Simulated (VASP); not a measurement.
Set up this calculation in VASP 6.6.1, as the native input.

| Quantity | Value |
| --- | --- |
| Task | single point |
| Functional | LDA |
| Potentials or basis | VASP PAW LDA potentials, release 64 (Sc_sv, H) |
| Cutoff | 520 eV |
| k mesh | 4 × 6 × 1 |
| Occupations | gaussian, width 0.1 eV |
| Spin | no spin polarisation |
| Dipole correction | yes |
| Further INCAR settings | ALGO = Normal; EDIFF = 1e-07; NBANDS = 54 |

The structure of Sc8H lies in POSCAR:

```
Sc8H
1.0
    6.4591689165      0.0000000000      0.0000000000
    0.0000000000      4.9849552023      0.0000000000
    0.0000000000      0.0000000000     19.0264987477
Sc H
8 1
Direct
    0.0000000000      0.7500000000      0.2102331098
    0.5000000000      0.7500000000      0.2102331098
    0.2500000000      0.2500000000      0.2592332301
    0.7500000000      0.2500000000      0.2592332301
    0.2500000000      0.7500000000      0.3431453096
    0.7500000000      0.7500000000      0.3431453096
    0.0000000000      0.2500000000      0.3955798094
    0.5000000000      0.2500000000      0.3955798094
    0.1875000000      0.5000000000      0.4303753359
```

One way to write it, as run:

INCAR

```
SYSTEM = Sc8H
  PREC = Accurate
  ENCUT = 520
  EDIFF = 1E-7
  ISMEAR = 0
  SIGMA = 0.1
  LREAL = .FALSE.
  LASPH = .TRUE.
  NELM = 80
  ALGO = Normal
  ISIF = 2
  LWAVE = .FALSE.
  LCHARG = .FALSE.
  LDIPOL = .TRUE.
  IDIPOL = 3
  DIPOL = 0.5 0.5 0.316
  GGA = CA
  NBANDS = 54
```

KPOINTS

```
Automatic mesh
0
G
  4 6 1
  0 0 0
```

Potentials or basis: VASP PAW LDA potentials, release 64 (Sc_sv, H).

The run is started by

```sh
$ cat potpaw_LDA.64/Sc_sv/POTCAR potpaw_LDA.64/H/POTCAR > POTCAR
$ mpirun -np 1 vasp_std > vasp.out
```

It gave:

- Largest force: 1.074 eV/Å
- Band gap on the k mesh: zero (an odd number of electrons rules out a gap without spin polarisation)

It took 13 min on 1 thread of Intel(R) Xeon(R) 6975P-C (Granite Rapids), on a shared host, peak memory 0.66 GiB.
